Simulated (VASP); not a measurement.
# Bi (P4/mmm) in VASP: single point with LDA

Aim: the single point of Bi with LDA.

Program: VASP 6.6.1. These are calculated values, not measurements. Logs are shortened: lines on timing, memory, paths and dates and some standing lists are left out, and cuts for length are marked.

## Step 1: The cell of the first run

It takes space group P4/mmm (No. 123, tetragonal). Conventional cell: a = 4.192 Å, b = 4.192 Å, c = 5.928 Å, α = 90.00°, β = 90.00°, γ = 90.00°. Bi (site symmetry 4/mmm) has 4 Bi at 4.19 Å within 5.5 Å.

## Step 2: Single point, LDA

INCAR reads:

```
PREC = Accurate ; ENCUT = 500
EDIFF = 1E-6 ; ISMEAR = 1
SIGMA = 0.2 ; LREAL = False
LASPH = True ; NELM = 120
ALGO = Normal ; ISIF = 2
LWAVE = False ; LCHARG = False
GGA = CA ; NBANDS = 14
GGA_COMPAT = False
```

KPOINTS reads:

```
regular mesh
0
Gamma
  4 4 3
```

POSCAR reads:

```
Bi
1.0
    4.1919710000      0.0000000000      0.0000000000
    0.0000000000      4.1919710000      0.0000000000
    0.0000000000      0.0000000000      5.9276610000
Bi
1
Direct
    0.5000000000      0.5000000000      0.5000000000
```

Potentials or basis: VASP PAW LDA potentials, release 64 (Bi_d).

Run with:

```console
cat potpaw_LDA.64/Bi_d/POTCAR > POTCAR
mpirun -np 1 vasp_std > vasp.out
```

OUTCAR:

```text
PREC = Accurate
   ENCUT = 500
   EDIFF = 1E-6
   ISMEAR = 1
   LREAL = False
   LASPH = True
   NELM = 120
   ISIF = 2
   GGA = CA

 ion  position               nearest neighbor table
   1  0.500  0.500  0.500-

  LATTYP: Found a simple tetragonal cell.
 ALAT       =     4.1919710000
 C/A-ratio  =     1.4140510514

  Lattice vectors:

 A1 = (   4.1919710000,   0.0000000000,   0.0000000000)
 A2 = (   0.0000000000,   4.1919710000,   0.0000000000)
 A3 = (   0.0000000000,   0.0000000000,   5.9276610000)

Analysis of symmetry for initial positions (statically):
=====================================================================
 Subroutine PRICEL returns:
 Original cell was already a primitive cell.

 Routine SETGRP: Setting up the symmetry group for a
 simple tetragonal supercell.

 Subroutine GETGRP returns: Found 16 space group operations
 (whereof 16 operations were pure point group operations)
 out of a pool of 16 trial point group operations.

The static configuration has the point symmetry D_4h.

Analysis of symmetry for dynamics (positions and initial velocities):
=====================================================================
 Subroutine PRICEL returns:
 Original cell was already a primitive cell.

 Routine SETGRP: Setting up the symmetry group for a
 simple tetragonal supercell.

 Subroutine GETGRP returns: Found 16 space group operations
 (whereof 16 operations were pure point group operations)
 out of a pool of 16 trial point group operations.

The dynamic configuration has the point symmetry D_4h.

 Subroutine INISYM returns: Found 16 space group operations
 (whereof 16 operations are pure point group operations),
 and found     1 'primitive' translations

----------------------------------------------------------------------------------------

                                     Primitive cell

  volume of cell :     104.1645

  direct lattice vectors                    reciprocal lattice vectors
     4.191971000  0.000000000  0.000000000     0.238551269  0.000000000  0.000000000
     0.000000000  4.191971000  0.000000000     0.000000000  0.238551269  0.000000000
     0.000000000  0.000000000  5.927661000     0.000000000  0.000000000  0.168700606

  length of vectors
     4.191971000  4.191971000  5.927661000     0.238551269  0.238551269  0.168700606
[... 71 lines left out ...]
   NFREE  =      0    steps in history (QN), initial steepest desc. (CG)
   ISIF   =      2    stress and relaxation
   ISYM   =      2    0-nonsym 1-usesym 2-fastsym
   POTIM  = 0.5000    time-step for ionic-motion
   TEBEG  =    0.0;   TEEND  =   0.0 temperature during run
   PSTRESS=    0.0 pullay stress
   NELECT =      15.0000    total number of electrons
   NUPDOWN=      -1.0000    fix difference up-down
   EMIN   =  10.00;   EMAX   =-10.00  energy-range for DOS
   EFERMI =   0.00;   METHOD = LEGACY
   ISMEAR =     1;   SIGMA  =   0.20  broadening in eV -4-tet -1-fermi 0-gaus
   EFERMI_NEDOS =   21; number of points for ismear=-14 and -15
   IALGO  =     38    algorithm
   IMIX   =      4    mixing-type and parameters
     AMIX     =   0.40;   BMIX     =  1.00
     AMIX_MAG =   1.60;   BMIX_MAG =  1.00
  volume/ion in A,a.u.               =     104.16       702.94
  Fermi-wavevector in a.u.,A,eV,Ry     =   0.858088  1.621552 10.018180  0.736315
  Thomas-Fermi vector in A             =   1.975240
   LORBIT       =      0    0 simple, 1 ext, 2 COOP (PROOUT), +10 PAW based schemes
   GGA     = CA    functional components
   LHFCALC =     F    Hartree Fock is set to
   AEXX    =    0.0000 exact exchange contribution
   IVDW    =     0    specifies the selected vdW correction
   LEPSILON=     F    determine dielectric tensor
   LRPA    =     F    only Hartree local field effects (RPA)
 non-spin polarized calculation
 Methfessel and Paxton  Order N= 1 SIGMA  =   0.20
  energy-cutoff  :      500.00
  volume of cell :      104.16
 maximum number of plane-waves:      2661
 NGX is ok and might be reduce to    32
   NGX = 15   NGY = 15   NGZ = 21

 number of electron      14.9999999 magnetization

 Free energy of the ion-electron system (eV)
  ---------------------------------------------------
  ext. energy  EPLUGINS =         0.00000000
  ---------------------------------------------------
  free energy    TOTEN  =        -1.87336379 eV

  energy without entropy =       -1.87854451  energy(sigma->0) =       -1.87509070

 E-fermi :  -1.3883     XC(G=0):  -5.6345

 val. band max:       -1.4211638804   @ k =   0.5000   0.0000   0.3333
 cond. band min:      -1.3034102583   @ k =   0.2500   0.2500   0.0000
 fundamental gap:      0.1177536221
 Fermi energy:        -1.3883326219

 k-point     1 :       0.0000    0.0000    0.0000
  band No.  band energies     occupation
      1     -24.0433      2.00000
      2     -24.0247      2.00000
      3     -24.0247      2.00000
      4     -24.0042      2.00000
      5     -23.9851      2.00000
      6     -11.6653      2.00000
      7      -1.6862      2.05624
      8       0.1543     -0.00000
      9       0.1543     -0.00000
     10       1.6979     -0.00000
     11       4.3437      0.00000
     12       5.4638      0.00000
     13       7.9324      0.00000
     14       9.8192      0.00000
[... 173 lines left out ...]
      1     -24.0332      2.00000
      2     -24.0291      2.00000
      3     -24.0291      2.00000
      4     -23.9946      2.00000
      5     -23.9751      2.00000
      6     -11.0143      2.00000
      7      -2.1905      2.00000
      8      -2.1905      2.00000
      9      -0.8400     -0.00074
     10       3.2437      0.00000
     11       4.7311      0.00000
     12       4.7311      0.00000
     13       5.9328      0.00000
     14       7.0394      0.00000

------------------------ aborting loop because EDIFF is reached ----------------------------------------

  FORCE on cell =-STRESS in cart. coord.  units (eV):
  Direction    XX          YY          ZZ          XY          YZ          ZX
  --------------------------------------------------------------------------------------
  -------------------------------------------------------------------------------------
  Total       -3.2592687     -3.2592687     -0.5261497      0.0000000      0.0000000      0.0000000
  in kB      -50.1315167    -50.1315167     -8.0928229      0.0000000      0.0000000      0.0000000
  external PRESSURE =     -36.1186188 kB  Pullay stress =       0.0000000 kB

 VOLUME and BASIS-vectors are now :
 -----------------------------------------------------------------------------
  energy-cutoff  :      500.00
  volume of cell :      104.16
      direct lattice vectors                 reciprocal lattice vectors
     4.191971000  0.000000000  0.000000000     0.238551269  0.000000000  0.000000000
     0.000000000  4.191971000  0.000000000     0.000000000  0.238551269  0.000000000
     0.000000000  0.000000000  5.927661000     0.000000000  0.000000000  0.168700606

 POSITION                                       TOTAL-FORCE (eV/Angst)
 -----------------------------------------------------------------------------------
      2.09599      2.09599      2.96383         0.000000      0.000000      0.000000
 -----------------------------------------------------------------------------------
    total drift:                                0.000000      0.000000     -0.000000

  FREE ENERGIE OF THE ION-ELECTRON SYSTEM (eV)
  ---------------------------------------------------
  free  energy   TOTEN  =        -1.8733637870 eV

  energy  without entropy=       -1.8785445137  energy(sigma->0) =       -1.87509070
```

OSZICAR:

```text
N       E                     dE             d eps       ncg     rms          rms(c)
DAV:   1     0.115033039461E+03    0.11503E+03   -0.71387E+03   344   0.849E+02
DAV:   2     0.590125049252E+01   -0.10913E+03   -0.10676E+03   366   0.249E+02
DAV:   3    -0.168337963347E+01   -0.75846E+01   -0.75423E+01   408   0.816E+01
DAV:   4    -0.189662645308E+01   -0.21325E+00   -0.21316E+00   514   0.154E+01
DAV:   5    -0.190166817224E+01   -0.50417E-02   -0.50416E-02   458   0.189E+00    0.669E-01
DAV:   6    -0.187923215981E+01    0.22436E-01   -0.20226E-02   414   0.129E+00    0.372E-01
DAV:   7    -0.187323355505E+01    0.59986E-02   -0.13693E-02   396   0.744E-01    0.126E-01
DAV:   8    -0.187324098000E+01   -0.74249E-05   -0.83214E-04   420   0.330E-01    0.353E-02
DAV:   9    -0.187334230015E+01   -0.10132E-03   -0.75457E-05   354   0.699E-02    0.164E-02
DAV:  10    -0.187336384999E+01   -0.21550E-04   -0.15114E-05   408   0.221E-02    0.564E-03
DAV:  11    -0.187336378697E+01    0.63025E-07   -0.13818E-06   424   0.969E-03
   1 F= -.18733638E+01 E0= -.18750907E+01  d E =0.518073E-02
```

stdout:

```text
POSCAR found type information on POSCAR Bi
 POSCAR found :  1 types and       1 ions
 scaLAPACK will be used
 LDA part: xc-table for (Slater(with rela. corr.)+CA(PZ))
 , standard interpolation
 POSCAR, INCAR and KPOINTS ok, starting setup
 FFT: planning ... GRIDC
 FFT: planning ... GRID_SOFT
 FFT: planning ... GRID
 WAVECAR not read
 entering main loop
```

Wall time 19 s (1 thread of Intel Xeon 8259CL, shared host); peak memory 0.17 GiB.

What came out:

| Quantity | Value |
| --- | --- |
| Free energy | -1.8734 eV |
| Pressure | -3.6 GPa |

Stress tensor (GPa, compression positive):
```
-5.01  0.00  0.00
 0.00 -5.01  0.00
 0.00  0.00 -0.81
```

Caveat: the k points lie up to 0.37 Å⁻¹ apart; spin-orbit coupling is left out, which moves the levels of the heavy elements.
